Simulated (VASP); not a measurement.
A run of VASP 6.6.1 is set up as follows.

File INCAR:

```
SYSTEM = HC12
ALGO = Normal
DIPOL = 0.5 0.5 0.287
EDIFF = 1E-7
ENCUT = 520
GGA = PE
IDIPOL = 3
ISIF = 2
ISMEAR = 0
LASPH = .TRUE.
LCHARG = .FALSE.
LDIPOL = .TRUE.
LREAL = Auto
LWAVE = .FALSE.
NBANDS = 68
NELM = 60
PREC = Accurate
SIGMA = 0.05
```

Contents of KPOINTS:

```
k-points
0
G
  5 5 1
  0 0 0
```

The input POSCAR:

```
HC12
1.0
    5.0509324483      0.0000000000      0.0000000000
    0.0000000000      5.0509324483      0.0000000000
    0.0000000000      0.0000000000     22.3754933530
C H
24 2
Direct
    0.0000000000      0.2500000000      0.1787670080
    0.0000000000      0.7500000000      0.1787670080
    0.5000000000      0.2500000000      0.1787670080
    0.5000000000      0.7500000000      0.1787670080
    0.0000000000      0.0000000000      0.2186716990
    0.0000000000      0.5000000000      0.2186716990
    0.5000000000      0.0000000000      0.2186716990
    0.5000000000      0.5000000000      0.2186716990
    0.2500000000      0.0000000000      0.2585763899
    0.2500000000      0.5000000000      0.2585763899
    0.7500000000      0.0000000000      0.2585763899
    0.7500000000      0.5000000000      0.2585763899
    0.2500000000      0.2500000000      0.2976014419
    0.2500000000      0.7500000000      0.2976014419
    0.7500000000      0.2500000000      0.2976014419
    0.7500000000      0.7500000000      0.2976014419
    0.0000000000      0.2500000000      0.3394883053
    0.0000000000      0.7500000000      0.3394883053
    0.5000000000      0.2500000000      0.3394883053
    0.5000000000      0.7500000000      0.3394883053
    0.0000000000      0.0000000000      0.3743154719
    0.0000000000      0.5000000000      0.3743154719
    0.5000000000      0.0000000000      0.3743154719
    0.5000000000      0.5000000000      0.3743154719
    0.7376721994      0.3750000000      0.3944267603
    1.2623278006      0.3750000000      0.3944267603
```

Potentials or basis: VASP PAW PBE potentials, release 64 (C, H).

The run is started by

```sh
$ cat potpaw_PBE.64/C/POTCAR potpaw_PBE.64/H/POTCAR > POTCAR
$ mpirun -np 1 vasp_std > vasp.out
```

Predict the band gap on the k mesh.

zero (bands 49 and 50 overlap by 0.13 eV).

Predict the largest force.

3.522 eV/Å.

Forces on the atoms (eV/Å):
```
C    0.000  0.033  2.193
C    0.000 -0.041  2.188
C    0.000  0.026  2.178
C    0.000 -0.033  2.170
C    0.000 -0.020 -2.519
C    0.000  0.004 -2.549
C    0.000 -0.010 -2.508
C    0.000  0.004 -2.520
C   -0.042  0.021  0.134
C   -0.014 -0.043  0.208
C    0.042  0.021  0.134
C    0.014 -0.043  0.208
C    0.063 -0.259 -0.295
C    0.063 -0.134  0.236
C   -0.063 -0.259 -0.295
C   -0.063 -0.134  0.236
C    0.000 -0.552 -1.833
C    0.000  0.344 -0.199
C    0.000 -0.833 -2.589
C    0.000  0.453 -0.296
C    0.000  0.153  0.267
C    0.000 -2.225  0.991
C    0.000  0.145  0.326
C    0.000 -3.053  1.328
H   -0.281  3.218  1.402
H    0.281  3.218  1.402
```

Cost: the PBE single point behind this (26 atoms in its input) took 13 min of wall time on one MPI rank of AMD EPYC 7R13 (Zen 3). The host was shared with other jobs, which can slow a run.
